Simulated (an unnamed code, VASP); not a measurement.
**One calculation of HfO2, two programs**

INCAR

```
PREC     = Accurate       # precision mode
ENCUT    = 520            # plane-wave cutoff, eV
EDIFF    = 1E-6           # SCF threshold, eV
ISMEAR   = 0              # smearing method
SIGMA    = 0.05           # smearing width, eV
LREAL    = False          # projectors in reciprocal space
LASPH    = True           # aspherical terms in the spheres
NELM     = 60             # most SCF steps
ALGO     = Normal         # electronic algorithm
ISIF     = 2              # what is computed and relaxed
LWAVE    = False          # write WAVECAR
LCHARG   = False          # write CHGCAR
GGA      = PE             # functional
NBANDS   = 31             # bands
```

Contents of KPOINTS:

```
regular mesh
0
Gamma
  8 8 6
```

The input POSCAR:

```
HfO2
1.0
    3.5580193300      0.0000000000      0.0000000000
    0.0000000000      3.5580193300      0.0000000000
    0.0000000000      0.0000000000      5.1718612100
Hf O
2 4
Direct
    0.5000000000      0.5000000000      0.5000000000
    0.0000000000      0.0000000000      0.0000000000
    0.0000000000      0.5000000000      0.6972078800
    0.5000000000      0.0000000000      0.8027921200
    0.5000000000      0.0000000000      0.3027921200
    0.0000000000      0.5000000000      0.1972078800
```

Input for the unnamed code:

```yaml
crystal:
  lattice:
    - [3.55801933, 0.0, 0.0]
    - [0.0, 3.55801933, 0.0]
    - [0.0, 0.0, 5.17186121]
  atoms:
    - { symbol: Hf, position: [0.5, 0.5, 0.5] }
    - { symbol: Hf, position: [0.0, 0.0, 0.0] }
    - { symbol: O, position: [0.0, 0.5, 0.69720788] }
    - { symbol: O, position: [0.5, 0.0, 0.80279212] }
    - { symbol: O, position: [0.5, 0.0, 0.30279212] }
    - { symbol: O, position: [0.0, 0.5, 0.19720788] }
basis:
  ecutwfc: 420
  fft_grid_basis: typed
kpoints:
  mp_grid: { grid: [8, 8, 6] }
hamiltonian:
  xc: pbe
scf:
  occupations: { method: gaussian, width: 0.05 }
output:
  forces: true
  stress: true
  eigenvalues: true
  bader: true
  write_density: true
  volumetric_format: npy
  elf: true
```

Alike in both runs: task single point; functional PBE; k mesh 8 × 8 × 6; occupations gaussian, width 0.05 eV; no spin polarisation.

```csv
,VASP,unnamed code
version,VASP 6.6.1,unnamed code
potentials or method,"VASP PAW PBE potentials, release 64 (Hf_pv, O)","scalar-relativistic, plane waves, PAW"
plane-wave cutoff (eV),520,420
valence electrons in the cell,44,76
```

VASP gave:

- gap on the k mesh at the Fermi level (eV): 4.76
- pressure (GPa): 6.5
- traceless stress, the component that is largest in VASP (GPa): -0.53
- rms of the force components (eV/Å): 0.047

Task: What did the unnamed code give for the same quantities?

Result: gap on the k mesh at the Fermi level (eV): 4.77; pressure (GPa): 10.0; traceless stress, the component that is largest in VASP (GPa): -0.61; rms of the force components (eV/Å): 0.066.

Atom by atom the forces differ by 0.019 eV/Å (rms over components). VASP's potentials hold 44 valence electrons a cell and the unnamed code's 76, so a difference there can come from the potentials and not from the codes.

Spin-orbit coupling is off throughout.

Run times:

- unnamed code: 19 s of wall time on 2 threads of an Arm Neoverse V2, started by `dft run input.yaml --threads 2 --pin off --max-ram 4096MiB --backend cpu --events-out ev --progress --plain --runs-dir out`.

Each time is that of a single run on a shared host, so it is rough. A time includes anything else that the run computed. The unnamed code was a development build. These times show the scale of the cost.
